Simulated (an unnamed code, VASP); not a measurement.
**GaSb: VASP beside the unnamed code**

INCAR

```
ALGO     = Normal         # electronic algorithm
EDIFF    = 1E-6           # SCF threshold, eV
ENCUT    = 500            # plane-wave cutoff, eV
GGA      = PS             # functional
GGA_COMPAT= False        
ISIF     = 2              # what is computed and relaxed
ISMEAR   = -1             # smearing method
LASPH    = True           # aspherical terms in the spheres
LCHARG   = False          # write CHGCAR
LREAL    = False          # projectors in reciprocal space
LWAVE    = False          # write WAVECAR
NBANDS   = 16             # bands
NELM     = 120            # most SCF steps
PREC     = Accurate       # precision mode
SIGMA    = 0.05           # smearing width, eV
```

Contents of KPOINTS:

```
k-points
0
Gamma
  12 12 12
```

File POSCAR:

```
GaSb
1.0
    0.0000000000      3.0556506668      3.0556506668
    3.0556506668      0.0000000000      3.0556506668
    3.0556506668      3.0556506668      0.0000000000
Ga Sb
1 1
Direct
    0.0000000000      0.0000000000      0.0000000000
    0.7500000000      0.7500000000      0.7500000000
```

Input for the unnamed code:

```yaml
crystal:
  lattice:
    - [0.0, 3.05565066684, 3.05565066684]
    - [3.05565066684, 0.0, 3.05565066684]
    - [3.05565066684, 3.05565066684, 0.0]
  atoms:
    - { symbol: Ga, position: [0.0, 0.0, 0.0] }
    - { symbol: Sb, position: [0.75, 0.75, 0.75] }
kpoints:
  mp_grid: { grid: [12, 12, 12] }
scf:
  occupations: { method: fermi_dirac, width: 0.05 }
hamiltonian:
  xc: pbesol
  pseudopotentials: { kind: paw }
output:
  forces: true
  stress: true
  eigenvalues: true
  eigenstates:
    nscf_kmesh: { grid: [16, 16, 16] }
    de_dk: true
    e_range: [-14, 14]
  optics:
    e_range: [0, 30]
    de: 0.2
    sigma: 0.15
    bands: { spectra_wanted_up_to: 30 }
    nscf_kmesh: { grid: [16, 16, 16] }
    drude_damping: 0.2
checkpoint:
  write: ck
  write_wavefunctions: false
```

Alike in both runs: task single point; functional PBEsol; k mesh 12 × 12 × 12; occupations fermi-dirac, width 0.05 eV; no spin polarisation.

|  | VASP | unnamed code |
| --- | --- | --- |
| version | VASP 6.6.1 | unnamed code |
| potentials or method | VASP PAW PBE potentials, release 64 (Ga_d, Sb) | PAW with the unnamed code's default frozen-core files, scalar-relativistic |
| plane-wave cutoff (eV) | 500 | 420 |
| valence electrons in the cell | 18 | 28 |

|  | VASP | unnamed code | unnamed code less VASP |
| --- | --- | --- | --- |
| pressure (GPa) | 0.1 | 0.0 | -0.10 |

VASP's potentials were made for PBE, not for PBEsol. The functional is the same, so the differences come from potentials, cutoffs and numerics. VASP's potentials hold 18 valence electrons a cell and the unnamed code's 28, so a difference there can come from the potentials and not from the codes. The unnamed code's warnings: optics on partly filled bands.

Spin-orbit coupling is off throughout.

Cost of the runs:

- unnamed code: 13 min of wall time on 1 thread of an Arm Neoverse V1, started by `dft run input.yaml --threads 1 --pin off --max-ram 3072MiB --backend cpu --events-out ev --progress --plain --runs-dir out`.

Each run was timed once on a shared host, so it is rough. A run may also have computed things that aren't shown. The unnamed code was a development build. These times show the scale of the cost.
